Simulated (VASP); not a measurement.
# SrO (Fm-3m) in VASP: notebook

The runs below take SrO through single point, relaxation of cell and atoms, with PBE.

Program: VASP 6.6.1. These are calculated values, not measurements. Logs are shortened: lines on timing, memory, paths and dates and some standing lists are left out, and cuts for length are marked.

### Step 1. The cell of the first run

It takes space group Fm-3m (No. 225, cubic). Conventional cell: a = 5.195 Å, b = 5.195 Å, c = 5.195 Å, α = 90.00°, β = 90.00°, γ = 90.00°. Within 3.4 Å of Sr (site symmetry m-3m) lie 6 O at 2.60 Å. Within 3.4 Å of O (site symmetry m-3m) lie 6 Sr at 2.60 Å.

### Step 2. Single point, PBE

INCAR

```
SYSTEM = SrO
ALGO     = Normal         ! electronic algorithm
EDIFF    = 1E-6           ! SCF threshold, eV
ENCUT    = 520            ! plane-wave cutoff, eV
GGA      = PE             ! functional
ISIF     = 2              ! what is computed and relaxed
ISMEAR   = 0              ! smearing method
LASPH    = .True.         ! aspherical terms in the spheres
LCHARG   = .False.        ! write CHGCAR
LREAL    = .False.        ! projectors in reciprocal space
LWAVE    = .False.        ! write WAVECAR
NBANDS   = 15             ! bands
NELM     = 100            ! most SCF steps
PREC     = Accurate       ! precision mode
SIGMA    = 0.02           ! smearing width, eV
```

KPOINTS

```
k-points
0
Gamma
  8 8 8
  0 0 0
```

POSCAR

```
SrO
1.0
    0.0000000000      2.5974520205      2.5974520205
    2.5974520205      0.0000000000      2.5974520205
    2.5974520205      2.5974520205      0.0000000000
Sr O
1 1
Direct
    0.5000000000      0.5000000000      0.5000000000
    0.0000000000      0.0000000000      0.0000000000
```

Potentials or basis: VASP PAW PBE potentials, release 64 (Sr_sv, O).

On the command line:

```bash
$ cat potpaw_PBE.64/Sr_sv/POTCAR potpaw_PBE.64/O/POTCAR > POTCAR
$ mpirun -np 1 vasp_std > vasp.out
```

OUTCAR:

```text
SYSTEM = SrO
   EDIFF = 1E-6
   ENCUT = 520
   GGA = PE
   ISIF = 2
   ISMEAR = 0
   LASPH = .True.
   LREAL = .False.
   NELM = 100
   PREC = Accurate

 ion  position               nearest neighbor table
   1  0.500  0.500  0.500-   2 2.60   2 2.60   2 2.60   2 2.60   2 2.60   2 2.60
   2  0.000  0.000  0.000-   1 2.60   1 2.60   1 2.60   1 2.60   1 2.60   1 2.60

  LATTYP: Found a face centered cubic cell.
 ALAT       =     5.1949040410

  Lattice vectors:

 A1 = (   0.0000000000,   2.5974520205,   2.5974520205)
 A2 = (   2.5974520205,   0.0000000000,   2.5974520205)
 A3 = (   2.5974520205,   2.5974520205,   0.0000000000)

Analysis of symmetry for initial positions (statically):
=====================================================================
 Subroutine PRICEL returns:
 Original cell was already a primitive cell.

 Routine SETGRP: Setting up the symmetry group for a
 face centered cubic supercell.

 Subroutine GETGRP returns: Found 48 space group operations
 (whereof 48 operations were pure point group operations)
 out of a pool of 48 trial point group operations.

The static configuration has the point symmetry O_h .

Analysis of symmetry for dynamics (positions and initial velocities):
=====================================================================
 Subroutine PRICEL returns:
 Original cell was already a primitive cell.

 Routine SETGRP: Setting up the symmetry group for a
 face centered cubic supercell.

 Subroutine GETGRP returns: Found 48 space group operations
 (whereof 48 operations were pure point group operations)
 out of a pool of 48 trial point group operations.

The dynamic configuration has the point symmetry O_h .

 Subroutine INISYM returns: Found 48 space group operations
 (whereof 48 operations are pure point group operations),
 and found     1 'primitive' translations

----------------------------------------------------------------------------------------

                                     Primitive cell

  volume of cell :      35.0488

  direct lattice vectors                    reciprocal lattice vectors
     0.000000000  2.597452021  2.597452021    -0.192496337  0.192496337  0.192496337
     2.597452021  0.000000000  2.597452021     0.192496337 -0.192496337  0.192496337
     2.597452021  2.597452021  0.000000000     0.192496337  0.192496337 -0.192496337

  length of vectors
     3.673351875  3.673351875  3.673351875     0.333413436  0.333413436  0.333413436

  position of ions in fractional coordinates (direct lattice)
     0.500000000  0.500000000  0.500000000
     0.000000000  0.000000000  0.000000000

  ion indices of the primitive-cell ions
   primitive index   ion index
                 1           1
                 2           2

----------------------------------------------------------------------------------------

 KPOINTS: k-points

Automatic generation of k-mesh.
 Grid dimensions read from file:
 generate k-points for:    8    8    8

 Generating k-lattice:

  Cartesian coordinates                     Fractional coordinates (reciprocal lattice)
    -0.024062042  0.024062042  0.024062042     0.125000000  0.000000000  0.000000000
     0.024062042 -0.024062042  0.024062042     0.000000000  0.125000000  0.000000000
     0.024062042  0.024062042 -0.024062042     0.000000000  0.000000000  0.125000000

  Length of vectors
     0.041676680  0.041676680  0.041676680

  Shift w.r.t. Gamma in fractional coordinates (k-lattice)
     0.000000000  0.000000000  0.000000000

 Subroutine IBZKPT returns following result:
 ===========================================

 Found     29 irreducible k-points:

 Following reciprocal coordinates:
            Coordinates               Weight
  0.000000  0.000000  0.000000      1.000000
  0.125000  0.000000  0.000000      8.000000
  0.250000  0.000000  0.000000      8.000000
  0.375000  0.000000  0.000000      8.000000
  0.500000  0.000000  0.000000      4.000000
  0.125000  0.125000  0.000000      6.000000
[... 16 lines left out ...]
  0.500000  0.250000  0.125000     48.000000
 -0.375000  0.250000  0.125000     24.000000
 [... further k-points ...]
   k-points           NKPTS =     29   k-points in BZ     NKDIM =     29   number of bands    NBANDS=     15
   number of dos      NEDOS =    301   number of ions     NIONS =      2
   total plane-waves  NPLWV =  21952
   dimension x,y,z NGX =    28 NGY =   28 NGZ =   28
   dimension x,y,z NGXF=    56 NGYF=   56 NGZF=   56
   ions per type =               1   1
   NGX,Y,Z   is equivalent  to a cutoff of  12.67, 12.67, 12.67 a.u.
   NGXF,Y,Z  is equivalent  to a cutoff of  25.34, 25.34, 25.34 a.u.
 SYSTEM =  SrO
   PREC   = accura    normal or accurate (medium, high low for compatibility)
   ISTART =      0    job   : 0-new  1-cont  2-samecut
   ICHARG =      2    charge: 1-file 2-atom 10-const
   ISPIN  =      1    spin polarized calculation?
   LNONCOLLINEAR =      F non collinear calculations
   LSORBIT =      F    spin-orbit coupling
   LASPH  =      T    aspherical Exc in radial PAW
   ENCUT  =  520.0 eV  38.22 Ry    6.18 a.u.   6.83  6.83  6.83*2*pi/ulx,y,z
   NELM   =    100;   NELMIN=  2; NELMDL= -5     # of ELM steps
   EDIFF  = 0.1E-05   stopping-criterion for ELM
   LREAL  =      F    real-space projection
   EDIFFG = 0.1E-04   stopping-criterion for IOM
   NSW    =      0    number of steps for IOM
   IBRION =     -1    ionic relax: 0-MD 1-quasi-New 2-CG
   NFREE  =      0    steps in history (QN), initial steepest desc. (CG)
   ISIF   =      2    stress and relaxation
   ISYM   =      2    0-nonsym 1-usesym 2-fastsym
   POTIM  = 0.5000    time-step for ionic-motion
   TEBEG  =    0.0;   TEEND  =   0.0 temperature during run
   PSTRESS=    0.0 pullay stress
   NELECT =      16.0000    total number of electrons
   NUPDOWN=      -1.0000    fix difference up-down
   EMIN   =  10.00;   EMAX   =-10.00  energy-range for DOS
   EFERMI =   0.00;   METHOD = LEGACY
   ISMEAR =     0;   SIGMA  =   0.02  broadening in eV -4-tet -1-fermi 0-gaus
   EFERMI_NEDOS =   21; number of points for ismear=-14 and -15
   IALGO  =     38    algorithm
   IMIX   =      4    mixing-type and parameters
     AMIX     =   0.40;   BMIX     =  1.00
     AMIX_MAG =   1.60;   BMIX_MAG =  1.00
  volume/ion in A,a.u.               =      17.52       118.26
  Fermi-wavevector in a.u.,A,eV,Ry     =   1.260542  2.382079 21.619194  1.588966
  Thomas-Fermi vector in A             =   2.394046
   LORBIT       =      0    0 simple, 1 ext, 2 COOP (PROOUT), +10 PAW based schemes
   GGA     = PE    functional components
   LHFCALC =     F    Hartree Fock is set to
   AEXX    =    0.0000 exact exchange contribution
   IVDW    =     0    specifies the selected vdW correction
   LEPSILON=     F    determine dielectric tensor
   LRPA    =     F    only Hartree local field effects (RPA)
 non-spin polarized calculation
 Gauss-broadening in eV      SIGMA  =   0.02
  energy-cutoff  :      520.00
  volume of cell :       35.05
 maximum number of plane-waves:       960
   NGX = 13   NGY = 13   NGZ = 13

 number of electron      16.0000000 magnetization

 Free energy of the ion-electron system (eV)
  ---------------------------------------------------
  ext. energy  EPLUGINS =         0.00000000
  ---------------------------------------------------
  free energy    TOTEN  =       -12.05466917 eV

  energy without entropy =      -12.05466917  energy(sigma->0) =      -12.05466917

 E-fermi :   1.7288     XC(G=0):  -9.8823

 val. band max:        1.5208427257   @ k =   0.0000   0.0000   0.0000
 cond. band min:       4.8010373478   @ k =   0.5000   0.5000   0.0000
 fundamental gap:      3.2801946221
 Fermi energy:         1.7287925015

 k-point     1 :       0.0000    0.0000    0.0000
  band No.  band energies     occupation
      1     -30.9777      2.00000
      2     -13.5307      2.00000
      3     -12.6459      2.00000
      4     -12.6459      2.00000
      5     -12.6459      2.00000
      6       1.5208      2.00000
      7       1.5208      2.00000
      8       1.5208      2.00000
      9       5.2880      0.00000
     10       7.6626      0.00000
     11       7.6626      0.00000
     12       7.6626      0.00000
     13       9.7615      0.00000
     14       9.7615      0.00000
     15      14.0802      0.00000

 k-point     2 :       0.1250    0.0000    0.0000
  band No.  band energies     occupation
      1     -30.9603      2.00000
      2     -13.9034      2.00000
      3     -12.6572      2.00000
      4     -12.6572      2.00000
      5     -12.3167      2.00000
      6       1.0762      2.00000
      7       1.3347      2.00000
      8       1.3347      2.00000
      9       5.9749      0.00000
     10       7.5152      0.00000
     11       7.9577      0.00000
     12       7.9577      0.00000
     13      10.1482      0.00000
     14      10.1482      0.00000
     15      15.0422      0.00000

 k-point     3 :       0.2500    0.0000    0.0000
  band No.  band energies     occupation
      1     -30.9180      2.00000
      2     -14.4557      2.00000
      3     -12.6844      2.00000
      4     -12.6844      2.00000
      5     -11.8700      2.00000
      6       0.2732      2.00000
      7       0.9315      2.00000
      8       0.9315      2.00000
      9       7.3694      0.00000
     10       7.5562      0.00000
     11       8.7567      0.00000
     12       8.7567      0.00000
     13      11.1183      0.00000
     14      11.1183      0.00000
     15      16.9363      0.00000
[... 343 lines left out ...]
 k-point    23 :       0.5000    0.2500    0.1250
  band No.  band energies     occupation
      1     -30.8532      2.00000
      2     -14.6385      2.00000
      3     -12.9755      2.00000
      4     -12.8040      2.00000
      5     -11.8305      2.00000
      6       0.0162      2.00000
      7       0.6275      2.00000
      8       1.0018      2.00000
      9       7.0160      0.00000
     10       8.5117      0.00000
     11      10.2100      0.00000
     12      10.4198      0.00000
     13      12.3235      0.00000
     14      13.2534      0.00000
     15      15.4505      0.00000

 k-point    24 :      -0.3750    0.2500    0.1250
  band No.  band energies     occupation
      1     -30.8390      2.00000
      2     -14.7021      2.00000
      3     -12.9966      2.00000
      4     -12.8520      2.00000
      5     -11.8011      2.00000
      6      -0.0176      2.00000
      7       0.6853      2.00000
      8       0.7490      2.00000
      9       7.7756      0.00000
     10       8.1301      0.00000
     11      10.5717      0.00000
     12      10.8197      0.00000
     13      12.8285      0.00000
     14      14.1265      0.00000
     15      14.4952      0.00000

 [... further k-points ...]
[... 5 lines left out ...]
  --------------------------------------------------------------------------------------
  -------------------------------------------------------------------------------------
  Total        0.1121115      0.1121115      0.1121115     -0.0000000      0.0000000     -0.0000000
  in kB        5.1249319      5.1249319      5.1249319     -0.0000000      0.0000000     -0.0000000
  external PRESSURE =       5.1249319 kB  Pullay stress =       0.0000000 kB

 VOLUME and BASIS-vectors are now :
 -----------------------------------------------------------------------------
  energy-cutoff  :      520.00
  volume of cell :       35.05
      direct lattice vectors                 reciprocal lattice vectors
     0.000000000  2.597452021  2.597452021    -0.192496337  0.192496337  0.192496337
     2.597452021  0.000000000  2.597452021     0.192496337 -0.192496337  0.192496337
     2.597452021  2.597452021  0.000000000     0.192496337  0.192496337 -0.192496337

 POSITION                                       TOTAL-FORCE (eV/Angst)
 -----------------------------------------------------------------------------------
      2.59745      2.59745      2.59745         0.000000      0.000000      0.000000
      0.00000      0.00000      0.00000         0.000000      0.000000     -0.000000
 -----------------------------------------------------------------------------------
    total drift:                                0.000000      0.000000      0.000000

  FREE ENERGIE OF THE ION-ELECTRON SYSTEM (eV)
  ---------------------------------------------------
  free  energy   TOTEN  =       -12.0546691718 eV

  energy  without entropy=      -12.0546691718  energy(sigma->0) =      -12.05466917
```

Wall time 22 s (1 thread of Intel Xeon 8259CL, shared host); peak memory 0.16 GiB.

Results:

* Free energy: -12.0547 eV
* Pressure: 0.5 GPa
* Band gap on the k mesh: 3.28 eV, indirect (least direct gap 3.39 eV)

A k mesh can miss the band edges. Expect the measured gap to be larger: semilocal functionals such as PBE lack the derivative discontinuity.

(Continued in part 2 of 2.)
